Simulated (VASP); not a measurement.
# Ge2W3 (R-3m) in VASP: relaxation of cell and atoms with PBE

Aim: the relaxation of cell and atoms of Ge2W3 with PBE.

Everything below comes from runs of VASP 6.6.1. Logs are shortened: lines on timing, memory, paths and dates and some standing lists are left out, and cuts for length are marked.

**1. The cell of the first run**

It takes space group R-3m (No. 166, trigonal). Conventional cell: a = 4.595 Å, b = 4.595 Å, c = 13.183 Å, α = 90.00°, β = 90.00°, γ = 120.00°. Ge (site symmetry 3m) has 11 W at 2.63 to 3.19 Å and 3 Ge at 2.79 Å within 3.5 Å. Within 3.5 Å of W (site symmetry 3m) lie 7 Ge at 2.63 to 3.19 Å and 7 W at 2.65 to 3.17 Å. Within 3.5 Å of W (site symmetry -3m) lie 8 Ge at 2.63 to 3.18 Å and 6 W at 2.79 Å.

The cell was generated, and may not be a known phase.

**2. Relaxation of cell and atoms, PBE**

INCAR reads:

```
PREC = Accurate ; ENCUT = 500
EDIFF = 1E-7 ; ISMEAR = 0
SIGMA = 0.1 ; LREAL = False
LASPH = True ; NELM = 120
ALGO = Normal ; ISIF = 3
LWAVE = False ; LCHARG = False
GGA = PE ; IBRION = 2
NSW = 100 ; EDIFFG = -0.01
GGA_COMPAT = False ; NELMIN = 4
```

KPOINTS reads:

```
regular mesh
0
Gamma
  12 12 12
```

POSCAR reads:

```
Ge2W3
1.0
    2.2975698960      1.3265025979      4.3941682067
   -2.2975698960      1.3265025979      4.3941682067
    0.0000000000     -2.6530051958      4.3941682067
Ge W
2 3
Direct
    0.1998432673      0.1998432673      0.1998432673
    0.8001567327      0.8001567327      0.8001567327
    0.6006667631      0.6006667631      0.6006667631
    0.3993332369      0.3993332369      0.3993332369
    0.0000000000      0.0000000000      0.0000000000
```

Potentials or basis: VASP PAW PBE potentials, release 64 (Ge_d, W_sv).

Started as:

```console
$ cat potpaw_PBE.64/Ge_d/POTCAR potpaw_PBE.64/W_sv/POTCAR > POTCAR
$ mpirun -np 1 vasp_std > vasp.out
```

OUTCAR:

```text
PREC = Accurate
   ENCUT = 500
   EDIFF = 1E-7
   ISMEAR = 0
   LREAL = False
   LASPH = True
   NELM = 120
   ISIF = 3
   GGA = PE
   IBRION = 2
   NSW = 100
   EDIFFG = -0.01
   NELMIN = 4

 ion  position               nearest neighbor table
   1  0.200  0.200  0.200-   4 2.63   5 2.63   2 2.79   2 2.79   2 2.79   3 2.80   3 2.80   3 2.80
                             5 3.18   5 3.18   5 3.18   4 3.19   4 3.19   4 3.19
   2  0.800  0.800  0.800-   3 2.63   5 2.63   1 2.79   1 2.79   1 2.79   4 2.80   4 2.80   4 2.80
                             5 3.18   5 3.18   5 3.18   3 3.19   3 3.19   3 3.19
   3  0.601  0.601  0.601-   2 2.63   4 2.65   5 2.79   5 2.79   5 2.79   1 2.80   1 2.80   1 2.80
                             4 3.17   4 3.17   4 3.17   2 3.19   2 3.19   2 3.19
   4  0.399  0.399  0.399-   1 2.63   3 2.65   5 2.79   5 2.79   5 2.79   2 2.80   2 2.80   2 2.80
                             3 3.17   3 3.17   3 3.17   1 3.19   1 3.19   1 3.19
   5  0.000  0.000  0.000-   1 2.63   2 2.63   3 2.79   4 2.79   3 2.79   3 2.79   4 2.79   4 2.79
                             1 3.18   2 3.18   1 3.18   2 3.18   1 3.18   2 3.18

  LATTYP: Found a trigonal (rhomboedric) cell.
 ALAT       =     5.1329475741
 COS(alpha) =     0.5992866578

  Lattice vectors:

 A1 = (   2.2975698960,   1.3265025979,   4.3941682067)
 A2 = (  -2.2975698960,   1.3265025979,   4.3941682067)
 A3 = (   0.0000000000,  -2.6530051958,   4.3941682067)

Analysis of symmetry for initial positions (statically):
=====================================================================
 Subroutine PRICEL returns:
 Original cell was already a primitive cell.

 Routine SETGRP: Setting up the symmetry group for a
 trigonal (rhombohedral) supercell.

 Subroutine GETGRP returns: Found 12 space group operations
 (whereof 12 operations were pure point group operations)
 out of a pool of 12 trial point group operations.

The static configuration has the point symmetry D_3d.

Analysis of symmetry for dynamics (positions and initial velocities):
=====================================================================
 Subroutine PRICEL returns:
 Original cell was already a primitive cell.

 Routine SETGRP: Setting up the symmetry group for a
 trigonal (rhombohedral) supercell.

 Subroutine GETGRP returns: Found 12 space group operations
 (whereof 12 operations were pure point group operations)
 out of a pool of 12 trial point group operations.

The dynamic configuration has the point symmetry D_3d.

 Subroutine INISYM returns: Found 12 space group operations
 (whereof 12 operations are pure point group operations),
 and found     1 'primitive' translations

----------------------------------------------------------------------------------------

                                     Primitive cell

  volume of cell :      80.3535

  direct lattice vectors                    reciprocal lattice vectors
     2.297569896  1.326502598  4.394168207     0.217621236  0.125643679  0.075858119
    -2.297569896  1.326502598  4.394168207    -0.217621236  0.125643679  0.075858119
     0.000000000 -2.653005196  4.394168207     0.000000000 -0.251287358  0.075858119

  length of vectors
     5.132947574  5.132947574  5.132947574     0.262487696  0.262487696  0.262487696

  position of ions in fractional coordinates (direct lattice)
     0.199843267  0.199843267  0.199843267
     0.800156733  0.800156733  0.800156733
     0.600666763  0.600666763  0.600666763
     0.399333237  0.399333237  0.399333237
     0.000000000  0.000000000  0.000000000

  ion indices of the primitive-cell ions
   primitive index   ion index
                 1           1
                 2           2
                 3           3
                 4           4
                 5           5

----------------------------------------------------------------------------------------

 KPOINTS: regular mesh

Automatic generation of k-mesh.
 Grid dimensions read from file:
 generate k-points for:   12   12   12

 Generating k-lattice:

  Cartesian coordinates                     Fractional coordinates (reciprocal lattice)
     0.018135103  0.010470307  0.006321510     0.083333333  0.000000000  0.000000000
    -0.018135103  0.010470307  0.006321510     0.000000000  0.083333333  0.000000000
     0.000000000 -0.020940613  0.006321510     0.000000000  0.000000000  0.083333333

  Length of vectors
     0.021873975  0.021873975  0.021873975

  Shift w.r.t. Gamma in fractional coordinates (k-lattice)
     0.000000000  0.000000000  0.000000000

 Subroutine IBZKPT returns following result:
 ===========================================

 Found    189 irreducible k-points:

 Following reciprocal coordinates:
            Coordinates               Weight
  0.000000  0.000000  0.000000      1.000000
  0.083333 -0.000000  0.000000      6.000000
  0.166667 -0.000000  0.000000      6.000000
  0.250000  0.000000  0.000000      6.000000
  0.333333  0.000000  0.000000      6.000000
  0.416667  0.000000  0.000000      6.000000
[... 16 lines left out ...]
  0.500000  0.166667  0.000000     12.000000
 -0.416667  0.166667 -0.000000     12.000000
 [... further k-points ...]
   k-points           NKPTS =    189   k-points in BZ     NKDIM =    189   number of bands    NBANDS=     42
   number of dos      NEDOS =    301   number of ions     NIONS =      5
   total plane-waves  NPLWV =  64000
   dimension x,y,z NGX =    40 NGY =   40 NGZ =   40
   dimension x,y,z NGXF=    80 NGYF=   80 NGZF=   80
   ions per type =               2   3
   NGX,Y,Z   is equivalent  to a cutoff of  12.96, 12.96, 12.96 a.u.
   NGXF,Y,Z  is equivalent  to a cutoff of  25.91, 25.91, 25.91 a.u.
 SYSTEM =  unknown system
   PREC   = accura    normal or accurate (medium, high low for compatibility)
   ISTART =      0    job   : 0-new  1-cont  2-samecut
   ICHARG =      2    charge: 1-file 2-atom 10-const
   ISPIN  =      1    spin polarized calculation?
   LNONCOLLINEAR =      F non collinear calculations
   LSORBIT =      F    spin-orbit coupling
   LASPH  =      T    aspherical Exc in radial PAW
   ENCUT  =  500.0 eV  36.75 Ry    6.06 a.u.   9.36  9.36  9.36*2*pi/ulx,y,z
   NELM   =    120;   NELMIN=  4; NELMDL= -5     # of ELM steps
   EDIFF  = 0.1E-06   stopping-criterion for ELM
   LREAL  =      F    real-space projection
   EDIFFG = -.1E-01   stopping-criterion for IOM
   NSW    =    100    number of steps for IOM
   IBRION =      2    ionic relax: 0-MD 1-quasi-New 2-CG
   NFREE  =      1    steps in history (QN), initial steepest desc. (CG)
   ISIF   =      3    stress and relaxation
   ISYM   =      2    0-nonsym 1-usesym 2-fastsym
   POTIM  = 0.5000    time-step for ionic-motion
   TEBEG  =    0.0;   TEEND  =   0.0 temperature during run
   PSTRESS=    0.0 pullay stress
   NELECT =      70.0000    total number of electrons
   NUPDOWN=      -1.0000    fix difference up-down
   EMIN   =  10.00;   EMAX   =-10.00  energy-range for DOS
   EFERMI =   0.00;   METHOD = LEGACY
   ISMEAR =     0;   SIGMA  =   0.10  broadening in eV -4-tet -1-fermi 0-gaus
   EFERMI_NEDOS =   21; number of points for ismear=-14 and -15
   IALGO  =     38    algorithm
   IMIX   =      4    mixing-type and parameters
     AMIX     =   0.40;   BMIX     =  1.00
     AMIX_MAG =   1.60;   BMIX_MAG =  1.00
  volume/ion in A,a.u.               =      16.07       108.45
  Fermi-wavevector in a.u.,A,eV,Ry     =   1.563529  2.954641 33.261111  2.444623
  Thomas-Fermi vector in A             =   2.666287
   LORBIT       =      0    0 simple, 1 ext, 2 COOP (PROOUT), +10 PAW based schemes
   GGA     = PE    functional components
   LHFCALC =     F    Hartree Fock is set to
   AEXX    =    0.0000 exact exchange contribution
   IVDW    =     0    specifies the selected vdW correction
   LEPSILON=     F    determine dielectric tensor
   LRPA    =     F    only Hartree local field effects (RPA)
 conjugate gradient relaxation of ions
 non-spin polarized calculation
 Gauss-broadening in eV      SIGMA  =   0.10
  energy-cutoff  :      500.00
  volume of cell :       80.35
 maximum number of plane-waves:      2093
 NGX is ok and might be reduce to    40

--------------------------------------- Ionic step        1  -------------------------------------------

 number of electron      69.9999997 magnetization

 Free energy of the ion-electron system (eV)
  ---------------------------------------------------
  ext. energy  EPLUGINS =         0.00000000
  ---------------------------------------------------
  free energy    TOTEN  =       -45.92405413 eV

  energy without entropy =      -45.91233463  energy(sigma->0) =      -45.91819438

------------------------ aborting loop because EDIFF is reached ----------------------------------------

  FORCE on cell =-STRESS in cart. coord.  units (eV):
  Direction    XX          YY          ZZ          XY          YZ          ZX
  --------------------------------------------------------------------------------------
  -------------------------------------------------------------------------------------
  Total       -0.0385187     -0.0385187     -0.0373465     -0.0000000      0.0000000      0.0000000
  in kB       -0.7680278     -0.7680278     -0.7446570     -0.0000000      0.0000000      0.0000000
  external PRESSURE =      -0.7602375 kB  Pullay stress =       0.0000000 kB
[... 102 lines left out ...]
  energy  without entropy=      -45.9123223627  energy(sigma->0) =      -45.91820266

--------------------------------------- Ionic step        4  -------------------------------------------

 number of electron      69.9999997 magnetization

 Free energy of the ion-electron system (eV)
  ---------------------------------------------------
  ext. energy  EPLUGINS =         0.00000000
  ---------------------------------------------------
  free energy    TOTEN  =       -45.92410225 eV

  energy without entropy =      -45.91228443  energy(sigma->0) =      -45.91819334

 E-fermi :  10.2526     XC(G=0): -13.0002

 val. band max:       10.2516652408   @ k =  -0.4167   0.5000   0.3333
 cond. band min:      10.2685718542   @ k =  -0.4167   0.4167   0.3333
 fundamental gap:      0.0169066133
 Fermi energy:        10.2525638797

 k-point     1 :       0.0000    0.0000    0.0000
  band No.  band energies     occupation
      1     -63.9603      2.00000
      2     -63.7395      2.00000
      3     -63.6944      2.00000
      4     -28.3658      2.00000
      5     -28.3658      2.00000
      6     -28.2968      2.00000
[... 1069 lines left out ...]
     41      12.6882      0.00000
     42      13.4867      0.00000

 [... further k-points ...]

------------------------ aborting loop because EDIFF is reached ----------------------------------------

  FORCE on cell =-STRESS in cart. coord.  units (eV):
  Direction    XX          YY          ZZ          XY          YZ          ZX
  --------------------------------------------------------------------------------------
  -------------------------------------------------------------------------------------
  Total       -0.0084647     -0.0084647      0.0040571      0.0000000     -0.0000000      0.0000000
  in kB       -0.1688408     -0.1688408      0.0809260      0.0000000     -0.0000000      0.0000000
  external PRESSURE =      -0.0855852 kB  Pullay stress =       0.0000000 kB
[... 20 lines left out ...]
  FREE ENERGIE OF THE ION-ELECTRON SYSTEM (eV)
  ---------------------------------------------------
  free  energy   TOTEN  =       -45.9241022486 eV

  energy  without entropy=      -45.9122844253  energy(sigma->0) =      -45.91819334

 reached required accuracy - stopping structural energy minimisation
```

Wall time 41 min (1 thread of Oxide Virtual Turin-like, shared host); peak memory 0.57 GiB.

What came out:

```yaml
Free_energy: -45.9241 eV
Relaxed_volume: 16.06 Å³/atom
Relaxed_cell: a = 5.133 Å, b = 5.133 Å, c = 5.133 Å, α = 53.17°, β = 53.17°, γ = 53.17°
Space_group_after_relaxing_to_0.1_Å: R-3m (No. 166)
Energy_gained_by_relaxing: 0.0 meV/atom
Ionic_steps: 4
Pressure_after_relaxing: 0.0 GPa
Largest_force_after_relaxing: 0.006 eV/Å
Band_gap_on_the_k_mesh: zero (bands 35 and 36 overlap by 0.64 eV)
```

Forces on the atoms (eV/Å):
```
Ge   0.000  0.000  0.006
Ge   0.000  0.000 -0.006
W    0.000  0.000  0.005
W    0.000  0.000 -0.005
W    0.000  0.000  0.000
```

Final structure:
```yaml
crystal:
  lattice:
    - [2.29710, 1.32623, 4.39431]
    - [-2.29710, 1.32623, 4.39431]
    - [0.00000, -2.65247, 4.39431]
  atoms:
    - { symbol: Ge, position: [0.19988, 0.19988, 0.19988] }
    - { symbol: Ge, position: [0.80012, 0.80012, 0.80012] }
    - { symbol: W, position: [0.60052, 0.60052, 0.60052] }
    - { symbol: W, position: [0.39948, 0.39948, 0.39948] }
    - { symbol: W, position: [0.00000, 0.00000, 0.00000] }
```

Levels at points of the mesh, in eV from the Fermi level:
| k point | band 32 | band 33 | band 34 | band 35 | band 36 | band 37 | band 38 | band 39 |
| --- | --- | --- | --- | --- | --- | --- | --- | --- |
| (0.00, 0.00, 0.00) | -2.38 | -1.98 | -0.99 | -0.99 | 1.55 | 1.55 | 1.69 | 1.99 |
| (0.50, 0.00, 0.00) | -2.30 | -1.20 | -0.70 | 0.36 | 0.48 | 0.70 | 0.97 | 1.90 |
| (0.50, 0.50, 0.00) | -1.94 | -1.62 | -0.58 | -0.52 | 0.22 | 0.46 | 1.87 | 1.94 |
| (0.50, 0.50, 0.50) | -2.12 | -1.96 | -1.96 | -0.30 | 1.75 | 1.75 | 1.99 | 1.99 |

Caveat: spin-orbit coupling is left out, which moves the levels of the heavy elements.
